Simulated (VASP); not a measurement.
Input of a VASP 6.6.1 run:

File INCAR:

```
SYSTEM = MnO
PREC = Accurate
ENCUT = 520
EDIFF = 1E-6
ISMEAR = -1
SIGMA = 0.05
LREAL = .False.
LASPH = .True.
NELM = 150
ALGO = Normal
ISIF = 2
LWAVE = .False.
LCHARG = .False.
ISPIN = 2
MAGMOM = 4 4 0 0
LORBIT = 11
LMAXMIX = 4
GGA = PS
NBANDS = 31
```

Contents of KPOINTS:

```
Automatic mesh
0
Gamma
  9 9 5
  0 0 0
```

Contents of POSCAR:

```
MnO
1.0
    3.3717000000      0.0000000000      0.0000000000
   -1.6858500000      2.9199778539      0.0000000000
    0.0000000000      0.0000000000      5.3855000000
Mn O
2 2
Direct
    0.6513910000      0.3205990000      0.5031260000
    0.3373200000      0.6723690000      0.0120570000
    0.6649990000      0.3392700000      0.8767860000
    0.3208640000      0.6515760000      0.3727460000
```

Potentials or basis: VASP PAW PBE potentials, release 64 (Mn_pv, O).

Command:

```sh
$ cat potpaw_PBE.64/Mn_pv/POTCAR potpaw_PBE.64/O/POTCAR > POTCAR
$ mpirun -np 1 vasp_std > vasp.out
```

Estimate the pressure.

1.1 GPa.

Predict the net moment.

9.99 μB per cell.

What does it give for the largest force?

1.033 eV/Å.

What does it give for the site moments?

Mn +4.42, +4.39; O +0.20 μB.

Forces in eV/Å, atoms in the order of the input:
```
Mn   0.083 -0.016 -0.027
Mn  -0.094  0.015 -1.029
O    0.090 -0.036  0.225
O   -0.079  0.036  0.831
```

Caveat: the cell differs from its parent crystal (atoms moved at random); the stress differs along the axes, from -1 to 5 GPa; the PAW data sets were made with another functional, which shifts forces and pressure a little; the run started ferromagnetic, and an antiferromagnetic order may lie lower in energy.

The PBEsol single point behind this (4 atoms in its input) took 5 min of wall time on one MPI rank of Intel Xeon 6975P-C (Granite Rapids). The host was shared with other jobs, which can slow a run.
